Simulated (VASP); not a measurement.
A run of VASP 6.6.1 is set up as follows.

Contents of INCAR:

```
SYSTEM = AlNi
  ALGO = Normal
  EDIFF = 1E-8
  ENCUT = 520
  GGA = CA
  IBRION = 8
  ISIF = 2
  ISMEAR = -1
  LASPH = .True.
  LCHARG = .True.
  LREAL = .False.
  LWAVE = .False.
  NELM = 60
  NSW = 1
  PREC = Accurate
  SIGMA = 0.15
```

File KPOINTS:

```
k-points
0
Gamma
  16 16 14
  0 0 0
```

POSCAR

```
AlNi
1.0
    1.9924953932     -1.9924953932      0.0000000000
    1.9924953932      1.9924953932      0.0000000000
    0.0000000000      0.0000000000      2.8204174422
Al Ni
1 1
Direct
    0.0000000000      0.0000000000      0.0000000000
    0.5000000000      0.5000000000      0.5000000000
```

Potentials or basis: VASP PAW LDA potentials, release 64 (Al, Ni).

Launch:

```console
$ cat potpaw_LDA.64/Al/POTCAR potpaw_LDA.64/Ni/POTCAR > POTCAR
$ mpirun -np 1 vasp_std > vasp.out
```

Predict the highest phonon frequency at Γ.

319 cm⁻¹.

Phonon frequencies in cm⁻¹ (negative: imaginary):
```tsv
q point	frequencies
(0.000, 0.000, 0.000)	0 0 0 319 319 319
```

Caveat: the cell stands under pressure or tension, which shifts response properties. Spin polarisation is off, so any magnetic state and its effect on volume and gap are missing.

The LDA phonon run behind this took 6.7 min of wall time on one MPI rank of Intel Xeon 8481C. The host was shared with other jobs, which can slow a run.
